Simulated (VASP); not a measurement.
**LaSb: single point with LDA**

LaSb:

```xyz
2
Lattice="0.0000 3.2450 3.2450 3.2450 0.0000 3.2450 3.2450 3.2450 0.0000" Properties=species:S:1:pos:R:3 pbc="T T T"
La    0.0000    0.0000    0.0000
Sb    3.2450    3.2450    3.2450
```

```yaml
Program: VASP 6.6.1
Task: single point
Functional: LDA
Potentials_or_basis: VASP PAW LDA potentials, release 64 (La, Sb)
Cutoff: 500 eV
k_mesh: 9 × 9 × 9
Occupations: methfessel-paxton, width 0.1 eV
Spin: no spin polarisation
```

```json
{
 "Pressure": "-2.3 GPa",
 "Band gap on the k mesh": "zero (bands 8 and 9 overlap by 0.43 eV)"
}
```

Levels at points of the mesh, in eV from the Fermi level:
```csv
k point,band 5,band 6,band 7,band 8,band 9,band 10,band 11,band 12
"(0.00, 0.00, 0.00)",-8.92,0.23,0.23,0.23,1.29,1.29,1.29,1.85
```

Wall time 24 s on 1 thread of Intel(R) Xeon(R) Processor (Emerald Rapids), on a shared host, peak memory 0.2 GiB.

Caveat: semilocal functionals underestimate gaps, and a narrow one can read as zero; spin-orbit coupling is left out, which moves the levels of the heavy elements.
